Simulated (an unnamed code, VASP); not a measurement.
## Two plane-wave programs on MgO

```
Mg O
1.0
     2.08062   -2.08062    0.00000
     2.08062    0.00000   -2.08062
     9.18850    9.18850    9.18850
Mg O
6 6
Cartesian
  5.2015 1.0403 3.1209
  3.1209 1.0403 1.0403
  7.2822 3.1209 3.1209
  11.4434 5.2015 5.2015
  7.2822 5.2015 5.2015
  3.1209 -1.0403 -1.0403
  5.2015 1.0403 1.0403
  1.0403 1.0403 1.0403
  5.2015 3.1209 3.1209
  9.3628 5.2015 5.2015
  9.3628 3.1209 3.1209
  9.3628 7.2822 7.2822
```

Alike in both runs: task single point; functional LDA; k mesh 9 × 9 × 2; occupations gaussian, width 0.05 eV; no spin polarisation.

|  | VASP | unnamed code |
| --- | --- | --- |
| version | VASP 6.6.1 | unnamed code |
| potentials or method | VASP PAW LDA potentials, release 64 (Mg, O), cutoff 520 eV | scalar-relativistic, plane waves, PAW |
| valence electrons in the cell | 48 | 96 |

```csv
,VASP,unnamed code,unnamed code less VASP
gap on the k mesh at the Fermi level (eV),none,none,-
pressure (GPa),-3.0,-1.5,+1.56
"traceless stress, the component that is largest in VASP (GPa)",-3.89,-3.93,-0.039
rms of the force components (eV/Å),0.583,0.589,+0.0063
```

LDA's correlation is that of Perdew and Zunger in VASP and of Perdew and Wang (1992) in the unnamed code. Atom by atom the forces differ by 0.009 eV/Å (rms over components). A gap of «none» marks a metal or a gap that the smearing closes. VASP's potentials hold 48 valence electrons a cell and the unnamed code's 96, so a difference there can come from the potentials and not from the codes.

Run times:

- unnamed code: 26 s of wall time on 2 threads of an Arm Neoverse N1, started by `dft run input.yaml --threads 2 --pin off --max-ram 4096MiB --backend cpu --events-out ev --progress --plain --runs-dir out`.

Each run was timed once on a shared host, so it is rough. A run may also have computed things that aren't shown. The unnamed code was a development build. These times show the scale of the cost.
